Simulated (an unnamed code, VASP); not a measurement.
One calculation of BeTe, two programs

```
Be Te
1.0
     0.01340    2.82788    2.82788
     2.82788    0.01340    2.82788
     2.82788    2.82788    0.01340
Be Te
1 1
Direct
  0.00026 0.00026 0.00026
  0.24974 0.24974 0.24974
```

Change from the starting cell: epitaxial_111 strain -0.5%.

Alike in both runs: task single point; functional PBE; k mesh 8 × 8 × 8; occupations fermi-dirac, width 0.02 eV; no spin polarisation.

|  | VASP | unnamed code |
| --- | --- | --- |
| version | VASP 6.6.1 | unnamed code |
| potentials or method | VASP PAW PBE potentials, release 64 (Be, Te) | plane waves, PAW |
| plane-wave cutoff (eV) | 520 | 420 |
| valence electrons in the cell | 8 | 18 |

```tsv
	VASP	unnamed code	unnamed code less VASP
gap on the k mesh at the Fermi level (eV)	1.97	1.98	+0.014
pressure (GPa)	0.8	0.7	-0.14
traceless stress, the component that is largest in VASP (GPa)	-0.24	-0.24	+0.001
```

With one functional, cell and mesh, what is left measures potentials, basis and numerics. VASP's potentials hold 8 valence electrons a cell and the unnamed code's 18, so a difference there can come from the potentials and not from the codes.

Neither program's run includes spin-orbit coupling.

Time and hardware:

|  | VASP | unnamed code |
| --- | --- | --- |
| wall time | not given | 4.3 s |
| run on | 1 core | 2 threads |
| processor | Intel Xeon 6975P-C (Granite Rapids) | Intel Xeon Platinum 8175M (Skylake/Cascade Lake) |
| launch command | `mpirun -np 1 vasp_std > vasp.out` | `dft run input.yaml --threads 2 --pin off --max-ram 2211MiB --backend cpu --events-out ev --progress --plain --runs-dir out` |

Each time is that of a single run on a shared host, so it is rough. A time includes anything else that the run computed. The unnamed code was a development build. These times show the scale of the cost.
